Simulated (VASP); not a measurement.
# Ge (Fd-3m) in VASP: notebook

Runs on Ge. Level: PBEsol. Tasks: single point.

All numbers are computed with VASP 6.6.1; they aren't measurements. Logs are shortened: lines on timing, memory, paths and dates and some standing lists are left out, and cuts for length are marked.

**Measured values to compare with.**

From “Temperature-dependent photoluminescence in Ge: experiment and theory”, 2020, arxiv:2003.00143, for a bulk crystal of Ge at 0 K: band gap 0.744 eV (indirect).

From “Electronic and optical properties of SixGe1-x-ySny alloys lattice-matched to Ge”, 2021, arxiv:2109.02782, for a bulk crystal of Ge at 293 K: band gap 0.666 eV (indirect).

The runs below are set against these values where they give the same quantity.

### Step 1. The cell of the first run

The structure is cubic, space group Fd-3m (No. 227). The conventional cell has a = 5.676 Å, b = 5.676 Å, c = 5.676 Å, α = 90.00°, β = 90.00°, γ = 90.00°. Ge (site symmetry -43m) has 4 Ge at 2.46 Å within 3.2 Å.

### Step 2. Single point, PBEsol

Input file INCAR:

```
ALGO = Normal
EDIFF = 1E-6
ENCUT = 520
GGA = PS
ISIF = 2
ISMEAR = 0
LASPH = T
LCHARG = T
LELF = T
LREAL = F
LVHAR = T
LWAVE = F
NBANDS = 21
NELM = 100
PREC = Accurate
SIGMA = 0.15
```

Input file KPOINTS:

```
k-points
0
Gamma
  18 18 18
```

Input file POSCAR:

```
Ge
1.0
    0.0000000000      2.8378807263      2.8378807263
    2.8378807263      0.0000000000      2.8378807263
    2.8378807263      2.8378807263      0.0000000000
Ge
2
Direct
    0.5000000000      0.5000000000      0.5000000000
    0.7500000000      0.7500000000      0.7500000000
```

Potentials or basis: VASP PAW PBE potentials, release 64 (Ge_d).

Command:

```sh
> cat potpaw_PBE.64/Ge_d/POTCAR > POTCAR
> mpirun -np 1 vasp_std > vasp.out
```

OUTCAR:

```text
EDIFF = 1E-6
   ENCUT = 520
   GGA = PS
   ISIF = 2
   ISMEAR = 0
   LASPH = T
   LREAL = F
   NELM = 100
   PREC = Accurate

 ion  position               nearest neighbor table
   1  0.500  0.500  0.500-   2 2.46   2 2.46   2 2.46   2 2.46
   2  0.750  0.750  0.750-   1 2.46   1 2.46   1 2.46   1 2.46

  LATTYP: Found a face centered cubic cell.
 ALAT       =     5.6757614526

  Lattice vectors:

 A1 = (   0.0000000000,   2.8378807263,   2.8378807263)
 A2 = (   2.8378807263,   0.0000000000,   2.8378807263)
 A3 = (   2.8378807263,   2.8378807263,   0.0000000000)

Analysis of symmetry for initial positions (statically):
=====================================================================
 Subroutine PRICEL returns:
 Original cell was already a primitive cell.

 Routine SETGRP: Setting up the symmetry group for a
 face centered cubic supercell.

 Subroutine GETGRP returns: Found 48 space group operations
 (whereof 24 operations were pure point group operations)
 out of a pool of 48 trial point group operations.

The static configuration has the point symmetry T_d .
 The point group associated with its full space group is O_h .

Analysis of symmetry for dynamics (positions and initial velocities):
=====================================================================
 Subroutine PRICEL returns:
 Original cell was already a primitive cell.

 Routine SETGRP: Setting up the symmetry group for a
 face centered cubic supercell.

 Subroutine GETGRP returns: Found 48 space group operations
 (whereof 24 operations were pure point group operations)
 out of a pool of 48 trial point group operations.

The dynamic configuration has the point symmetry T_d .
 The point group associated with its full space group is O_h .

 Subroutine INISYM returns: Found 48 space group operations
 (whereof 24 operations are pure point group operations),
 and found     1 'primitive' translations

----------------------------------------------------------------------------------------

                                     Primitive cell

  volume of cell :      45.7101

  direct lattice vectors                    reciprocal lattice vectors
     0.000000000  2.837880726  2.837880726    -0.176187813  0.176187813  0.176187813
     2.837880726  0.000000000  2.837880726     0.176187813 -0.176187813  0.176187813
     2.837880726  2.837880726  0.000000000     0.176187813  0.176187813 -0.176187813

  length of vectors
[... 78 lines left out ...]
   LSORBIT =      F    spin-orbit coupling
   LASPH  =      T    aspherical Exc in radial PAW
   ENCUT  =  520.0 eV  38.22 Ry    6.18 a.u.   7.46  7.46  7.46*2*pi/ulx,y,z
   NELM   =    100;   NELMIN=  2; NELMDL= -5     # of ELM steps
   EDIFF  = 0.1E-05   stopping-criterion for ELM
   LREAL  =      F    real-space projection
   EDIFFG = 0.1E-04   stopping-criterion for IOM
   NSW    =      0    number of steps for IOM
   IBRION =     -1    ionic relax: 0-MD 1-quasi-New 2-CG
   NFREE  =      0    steps in history (QN), initial steepest desc. (CG)
   ISIF   =      2    stress and relaxation
   ISYM   =      2    0-nonsym 1-usesym 2-fastsym
   POTIM  = 0.5000    time-step for ionic-motion
   TEBEG  =    0.0;   TEEND  =   0.0 temperature during run
   PSTRESS=    0.0 pullay stress
   NELECT =      28.0000    total number of electrons
   NUPDOWN=      -1.0000    fix difference up-down
   EMIN   =  10.00;   EMAX   =-10.00  energy-range for DOS
   EFERMI =   0.00;   METHOD = LEGACY
   ISMEAR =     0;   SIGMA  =   0.15  broadening in eV -4-tet -1-fermi 0-gaus
   EFERMI_NEDOS =   21; number of points for ismear=-14 and -15
   IALGO  =     38    algorithm
   IMIX   =      4    mixing-type and parameters
     AMIX     =   0.40;   BMIX     =  1.00
     AMIX_MAG =   1.60;   BMIX_MAG =  1.00
  volume/ion in A,a.u.               =      22.86       154.23
  Fermi-wavevector in a.u.,A,eV,Ry     =   1.390348  2.627376 26.300963  1.933066
  Thomas-Fermi vector in A             =   2.514291
   LORBIT       =      0    0 simple, 1 ext, 2 COOP (PROOUT), +10 PAW based schemes
   GGA     = PS    functional components
   LHFCALC =     F    Hartree Fock is set to
   AEXX    =    0.0000 exact exchange contribution
   IVDW    =     0    specifies the selected vdW correction
   LEPSILON=     F    determine dielectric tensor
   LRPA    =     F    only Hartree local field effects (RPA)
 non-spin polarized calculation
 Gauss-broadening in eV      SIGMA  =   0.15
  energy-cutoff  :      520.00
  volume of cell :       45.71
 maximum number of plane-waves:      1251
 NGX is ok and might be reduce to    30

 number of electron      28.0000014 magnetization

 Free energy of the ion-electron system (eV)
  ---------------------------------------------------
  ext. energy  EPLUGINS =         0.00000000
  ---------------------------------------------------
  free energy    TOTEN  =        -9.87515738 eV

  energy without entropy =       -9.87468113  energy(sigma->0) =       -9.87491925

 E-fermi :   4.8148     XC(G=0): -10.0841

 val. band max:        4.7685054035   @ k =   0.0000   0.0000   0.0000
 cond. band min:       4.8625821666   @ k =   0.5000   0.0000   0.0000
 fundamental gap:      0.0940767631
 Fermi energy:         4.8148378110

 k-point     1 :       0.0000    0.0000    0.0000
  band No.  band energies     occupation
      1     -19.9814      2.00000
      2     -19.9814      2.00000
      3     -19.9814      2.00000
      4     -19.9456      2.00000
      5     -19.9456      2.00000
      6     -19.7386      2.00000
[... 565 lines left out ...]
     20      12.7270      0.00000
     21      13.6680      0.00000

 [... further k-points ...]

------------------------ aborting loop because EDIFF is reached ----------------------------------------

  FORCE on cell =-STRESS in cart. coord.  units (eV):
  Direction    XX          YY          ZZ          XY          YZ          ZX
  --------------------------------------------------------------------------------------
  -------------------------------------------------------------------------------------
  Total       -0.0219902     -0.0219902     -0.0219902     -0.0000000      0.0000000     -0.0000000
  in kB       -0.7707760     -0.7707760     -0.7707760     -0.0000000      0.0000000     -0.0000000
  external PRESSURE =      -0.7707760 kB  Pullay stress =       0.0000000 kB

 VOLUME and BASIS-vectors are now :
 -----------------------------------------------------------------------------
  energy-cutoff  :      520.00
  volume of cell :       45.71
      direct lattice vectors                 reciprocal lattice vectors
     0.000000000  2.837880726  2.837880726    -0.176187813  0.176187813  0.176187813
     2.837880726  0.000000000  2.837880726     0.176187813 -0.176187813  0.176187813
     2.837880726  2.837880726  0.000000000     0.176187813  0.176187813 -0.176187813

 POSITION                                       TOTAL-FORCE (eV/Angst)
 -----------------------------------------------------------------------------------
      2.83788      2.83788      2.83788         0.000000      0.000000      0.000000
      4.25682      4.25682      4.25682        -0.000000     -0.000000     -0.000000
 -----------------------------------------------------------------------------------
    total drift:                                0.000000     -0.000000     -0.000000

  FREE ENERGIE OF THE ION-ELECTRON SYSTEM (eV)
  ---------------------------------------------------
  free  energy   TOTEN  =        -9.8751573751 eV

  energy  without entropy=       -9.8746811335  energy(sigma->0) =       -9.87491925
```

Wall time 4.3 min (1 thread of AMD EPYC, shared host); peak memory 0.24 GiB.

Results:

```
Free energy            : -9.8752 eV
Pressure               : -0.1 GPa
Band gap on the k mesh : zero (filled and empty bands touch)
```

Levels at points of the mesh, in eV from the Fermi level:
| k point | band 12 | band 13 | band 14 | band 15 | band 16 | band 17 |
| --- | --- | --- | --- | --- | --- | --- |
| (0.00, 0.00, 0.00) | -0.14 | -0.05 | -0.05 | -0.05 | 2.48 | 2.48 |
| (0.50, 0.00, 0.00) | -7.63 | -1.44 | -1.44 | 0.05 | 3.66 | 3.66 |
| (0.50, 0.50, 0.00) | -8.91 | -3.10 | -3.10 | 0.63 | 0.63 | 9.37 |

Caveat: semilocal functionals underestimate gaps, and a narrow one can read as zero; the PAW data sets were made with another functional, which shifts forces and pressure a little.

### Step 3. Single point, PBEsol

Input file INCAR:

```
PREC     = Accurate       # precision mode
ENCUT    = 520            # plane-wave cutoff, eV
EDIFF    = 1E-6           # SCF threshold, eV
ISMEAR   = 0              # smearing method
SIGMA    = 0.15           # smearing width, eV
LREAL    = F              # projectors in reciprocal space
LASPH    = T              # aspherical terms in the spheres
NELM     = 100            # most SCF steps
ALGO     = Normal         # electronic algorithm
ISIF     = 2              # what is computed and relaxed
LWAVE    = F              # write WAVECAR
LCHARG   = T              # write CHGCAR
GGA      = PS             # functional
LELF     = T              # ELF
LVHAR    = T            
NBANDS   = 21             # bands
```

Input file KPOINTS:

```
Automatic mesh
0
Gamma
  20 20 20
```

POSCAR is that of step 2.

Potentials or basis: VASP PAW PBE potentials, release 64 (Ge_d).

Command:

```sh
> cat potpaw_PBE.64/Ge_d/POTCAR > POTCAR
> mpirun -np 1 vasp_std > vasp.out
```

OUTCAR:

```text
PREC = Accurate
   ENCUT = 520
   EDIFF = 1E-6
   ISMEAR = 0
   LREAL = F
   LASPH = T
   NELM = 100
   ISIF = 2
   GGA = PS

 ion  position               nearest neighbor table
   1  0.500  0.500  0.500-   2 2.46   2 2.46   2 2.46   2 2.46
   2  0.750  0.750  0.750-   1 2.46   1 2.46   1 2.46   1 2.46

  LATTYP: Found a face centered cubic cell.
 ALAT       =     5.6757614526

  Lattice vectors:

 A1 = (   0.0000000000,   2.8378807263,   2.8378807263)
 A2 = (   2.8378807263,   0.0000000000,   2.8378807263)
 A3 = (   2.8378807263,   2.8378807263,   0.0000000000)

Analysis of symmetry for initial positions (statically):
=====================================================================
 Subroutine PRICEL returns:
 Original cell was already a primitive cell.

 Routine SETGRP: Setting up the symmetry group for a
 face centered cubic supercell.

 Subroutine GETGRP returns: Found 48 space group operations
 (whereof 24 operations were pure point group operations)
 out of a pool of 48 trial point group operations.

The static configuration has the point symmetry T_d .
 The point group associated with its full space group is O_h .

Analysis of symmetry for dynamics (positions and initial velocities):
=====================================================================
 Subroutine PRICEL returns:
 Original cell was already a primitive cell.

 Routine SETGRP: Setting up the symmetry group for a
 face centered cubic supercell.

 Subroutine GETGRP returns: Found 48 space group operations
 (whereof 24 operations were pure point group operations)
 out of a pool of 48 trial point group operations.

The dynamic configuration has the point symmetry T_d .
 The point group associated with its full space group is O_h .

 Subroutine INISYM returns: Found 48 space group operations
 (whereof 24 operations are pure point group operations),
 and found     1 'primitive' translations

[... 110 lines left out ...]
   EFERMI_NEDOS =   21; number of points for ismear=-14 and -15
   IALGO  =     38    algorithm
   IMIX   =      4    mixing-type and parameters
     AMIX     =   0.40;   BMIX     =  1.00
     AMIX_MAG =   1.60;   BMIX_MAG =  1.00
  volume/ion in A,a.u.               =      22.86       154.23
  Fermi-wavevector in a.u.,A,eV,Ry     =   1.390348  2.627376 26.300963  1.933066
  Thomas-Fermi vector in A             =   2.514291
   LORBIT       =      0    0 simple, 1 ext, 2 COOP (PROOUT), +10 PAW based schemes
   GGA     = PS    functional components
   LHFCALC =     F    Hartree Fock is set to
   AEXX    =    0.0000 exact exchange contribution
   IVDW    =     0    specifies the selected vdW correction
   LEPSILON=     F    determine dielectric tensor
   LRPA    =     F    only Hartree local field effects (RPA)
 non-spin polarized calculation
 Gauss-broadening in eV      SIGMA  =   0.15
  energy-cutoff  :      520.00
  volume of cell :       45.71
 maximum number of plane-waves:      1251
 NGX is ok and might be reduce to    30

 number of electron      28.0000014 magnetization

 Free energy of the ion-electron system (eV)
  ---------------------------------------------------
  ext. energy  EPLUGINS =         0.00000000
  ---------------------------------------------------
  free energy    TOTEN  =        -9.87519440 eV

  energy without entropy =       -9.87478668  energy(sigma->0) =       -9.87499054

 E-fermi :   4.8211     XC(G=0): -10.0841

 val. band max:        4.7687727895   @ k =   0.0000   0.0000   0.0000
 cond. band min:       4.8627842092   @ k =   0.5000   0.0000   0.0000
 fundamental gap:      0.0940114197
 Fermi energy:         4.8210948599

 k-point     1 :       0.0000    0.0000    0.0000
  band No.  band energies     occupation
      1     -19.9799      2.00000
      2     -19.9799      2.00000
      3     -19.9799      2.00000
      4     -19.9440      2.00000
      5     -19.9440      2.00000
      6     -19.7370      2.00000
[... 565 lines left out ...]
     20      13.6068      0.00000
     21      14.8500      0.00000

 [... further k-points ...]

------------------------ aborting loop because EDIFF is reached ----------------------------------------

  FORCE on cell =-STRESS in cart. coord.  units (eV):
  Direction    XX          YY          ZZ          XY          YZ          ZX
  --------------------------------------------------------------------------------------
  -------------------------------------------------------------------------------------
  Total       -0.1207741     -0.1207741     -0.1207741      0.0000000      0.0000000     -0.0000000
  in kB       -4.2332305     -4.2332305     -4.2332305      0.0000000      0.0000000     -0.0000000
  external PRESSURE =      -4.2332305 kB  Pullay stress =       0.0000000 kB

 VOLUME and BASIS-vectors are now :
 -----------------------------------------------------------------------------
  energy-cutoff  :      520.00
  volume of cell :       45.71
      direct lattice vectors                 reciprocal lattice vectors
     0.000000000  2.837880726  2.837880726    -0.176187813  0.176187813  0.176187813
     2.837880726  0.000000000  2.837880726     0.176187813 -0.176187813  0.176187813
     2.837880726  2.837880726  0.000000000     0.176187813  0.176187813 -0.176187813

 POSITION                                       TOTAL-FORCE (eV/Angst)
 -----------------------------------------------------------------------------------
      2.83788      2.83788      2.83788         0.000000      0.000000      0.000000
      4.25682      4.25682      4.25682        -0.000000     -0.000000     -0.000000
 -----------------------------------------------------------------------------------
    total drift:                                0.000000     -0.000000     -0.000000

  FREE ENERGIE OF THE ION-ELECTRON SYSTEM (eV)
  ---------------------------------------------------
  free  energy   TOTEN  =        -9.8751944022 eV

  energy  without entropy=       -9.8747866834  energy(sigma->0) =       -9.87499054
```

OSZICAR:

```text
N       E                     dE             d eps       ncg     rms          rms(c)
DAV:   1     0.192966136200E+03    0.19297E+03   -0.14577E+04 12022   0.362E+03
DAV:   2     0.183671015658E+02   -0.17460E+03   -0.16920E+03 10787   0.623E+02
DAV:   3    -0.909011691632E+01   -0.27457E+02   -0.27291E+02 12382   0.145E+02
DAV:   4    -0.100079199047E+02   -0.91780E+00   -0.91737E+00 12187   0.311E+01
DAV:   5    -0.100229379933E+02   -0.15018E-01   -0.15018E-01 12245   0.442E+00    0.322E+00
DAV:   6    -0.992226830165E+01    0.10067E+00   -0.35534E-02 14564   0.227E+00    0.183E+00
DAV:   7    -0.987409819912E+01    0.48170E-01   -0.57449E-02 11657   0.241E+00    0.156E-01
DAV:   8    -0.987507937651E+01   -0.98118E-03   -0.66511E-03 12422   0.114E+00    0.501E-02
DAV:   9    -0.987517592680E+01   -0.96550E-04   -0.23423E-04 12712   0.220E-01    0.121E-02
DAV:  10    -0.987519340402E+01   -0.17477E-04   -0.22447E-05 13809   0.379E-02    0.540E-03
DAV:  11    -0.987519440223E+01   -0.99821E-06   -0.57446E-06 14675   0.397E-02
   1 F= -.98751944E+01 E0= -.98749905E+01  d E =-.407719E-03
```

Wall time 5.7 min (1 thread of AMD EPYC, shared host); peak memory 0.28 GiB.

Results:

```yaml
Free_energy: -9.8752 eV
Pressure: -0.4 GPa
Band_gap_on_the_k_mesh: zero (filled and empty bands touch)
```

Levels at points of the mesh, in eV from the Fermi level:
```csv
k point,band 12,band 13,band 14,band 15,band 16,band 17
"(0.00, 0.00, 0.00)",-0.14,-0.05,-0.05,-0.05,2.48,2.48
"(0.50, 0.00, 0.00)",-7.64,-1.45,-1.45,0.04,3.66,3.66
"(0.50, 0.50, 0.00)",-8.92,-3.11,-3.11,0.63,0.63,9.36
```

Caveat: semilocal functionals underestimate gaps, and a narrow one can read as zero; the PAW data sets were made with another functional, which shifts forces and pressure a little.

### Step 4. How close it comes

Step 2. Measured gap of Ge: 0.744 eV (indirect; 0 K; “Temperature-dependent photoluminescence in Ge: experiment and theory”, 2020, arxiv:2003.00143). This calculation gives 0.00 eV (-0.74 eV). 3 values of this kind are on record (0.666 to 0.807 eV); this one was drawn at random among those near their median. Spin-orbit coupling on Ge is left out. The value is that of PBEsol on a finite k mesh, which can miss the band edges, without temperature or zero-point motion. Semilocal functionals fall short of measured gaps as a rule.

Step 3. Measured gap of Ge: 0.666 eV (indirect; 293 K; “Electronic and optical properties of SixGe1-x-ySny alloys lattice-matched to Ge”, 2021, arxiv:2109.02782). This calculation gives 0.00 eV (-0.67 eV). 3 values of this kind are on record (0.666 to 0.807 eV); this one was drawn at random among those near their median. Spin-orbit coupling on Ge is left out. The value is that of PBEsol on a finite k mesh, which can miss the band edges, without temperature or zero-point motion. Semilocal functionals fall short of measured gaps as a rule.

The gap in the log of VASP goes by the Fermi energy; the results here count the filled bands.